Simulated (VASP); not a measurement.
A run of VASP 6.6.1 is set up as follows.

The input INCAR:

```
PREC     = Accurate       # precision mode
ENCUT    = 600            # plane-wave cutoff, eV
EDIFF    = 1E-6           # SCF threshold, eV
ISMEAR   = -1             # smearing method
SIGMA    = 0.1            # smearing width, eV
LREAL    = False          # projectors in reciprocal space
LASPH    = True           # aspherical terms in the spheres
NELM     = 200            # most SCF steps
ALGO     = Normal         # electronic algorithm
ISIF     = 2              # what is computed and relaxed
LWAVE    = False          # write WAVECAR
LCHARG   = False          # write CHGCAR
ISPIN    = 2              # spin polarisation
MAGMOM   = 2.1 0          # initial moments
LORBIT   = 11             # projections on sites
LMAXMIX  = 6              # l up to which the mixer works
GGA      = CA             # functional
NBANDS   = 22             # bands
GGA_COMPAT= False
```

The input KPOINTS:

```
regular mesh
0
Gamma
  10 10 10
```

Contents of POSCAR:

```
ErH
1.0
    0.0000000000      2.4358500000      2.4358500000
    2.4358500000      0.0000000000      2.4358500000
    2.4358500000      2.4358500000      0.0000000000
Er H
1 1
Direct
    0.0000000000      0.0000000000      0.0000000000
    0.5000000000      0.5000000000      0.5000000000
```

Potentials or basis: VASP PAW PBE potentials, release 64 (Er, H).

The run is started by

```bash
$ cat potpaw_PBE.64/Er/POTCAR potpaw_PBE.64/H/POTCAR > POTCAR
$ mpirun -np 1 vasp_std > vasp.out
```

(1) What does it give for the net moment?

(2) Estimate the pressure.

(3) Estimate the site moments.

## Answers

(1) 2.33 μB per cell.

(2) -4.0 GPa.

(3) Er +2.35; H -0.00 μB.

Caveat: the magnetic or orbital state may not be the lowest; the cell stands under tension; the PAW data sets were made with another functional, which shifts forces and pressure a little.

Run time: the LDA single point behind this (2 atoms in its input) took 5.3 min of wall time on one MPI rank of Intel Xeon 8481C. The host was shared, so the time is rough.
